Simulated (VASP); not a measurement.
**WS2: single point with PBE**

WS2, a slab with vacuum:

```
W S
1.0
     3.20965    0.00000    0.00000
    -1.60483    2.77964    0.00000
     0.00000    0.00000   29.56849
W S
1 2
Direct
  0.33333 0.66667 0.30438
  0.66667 0.33333 0.35774
  0.00000 0.00000 0.25102
```

```json
{
 "Program": "VASP 6.6.1",
 "Task": "single point",
 "Functional": "PBE",
 "Potentials or basis": "VASP PAW PBE potentials, release 64 (W_sv, S)",
 "Cutoff": "400 eV",
 "k mesh": "12 × 12 × 1",
 "Occupations": "gaussian, width 0.1 eV",
 "Spin": "no spin polarisation",
 "Dipole correction": "yes",
 "Further INCAR settings": "ALGO = Normal; EDIFF = 1e-06; NBANDS = 20; NELMDL = -8"
}
```

| Property | Result |
| --- | --- |
| Band gap on the k mesh | zero (bands 13 and 14 overlap by 1.23 eV) |

Forces on the atoms (eV/Å):
```
W    0.000  0.000  0.000
S    0.000  0.000  0.002
S    0.000  0.000 -0.002
```

Levels at points of the mesh, in eV from the Fermi level:
| k point | band 10 | band 11 | band 12 | band 13 | band 14 | band 15 | band 16 | band 17 |
| --- | --- | --- | --- | --- | --- | --- | --- | --- |
| (0.00, 0.00, 0.00) | -3.22 | -0.86 | -0.80 | -0.80 | -0.56 | -0.56 | 3.38 | 3.38 |
| (0.50, 0.00, 0.00) | -4.29 | -3.21 | -2.18 | -1.96 | 1.59 | 2.28 | 3.77 | 4.07 |

It took 2.2 min on 1 thread of Intel(R) Xeon(R) Processor (Emerald Rapids), with other jobs on the host, peak memory 0.35 GiB.

Caveat: spin-orbit coupling is left out, which moves the levels of the heavy elements.
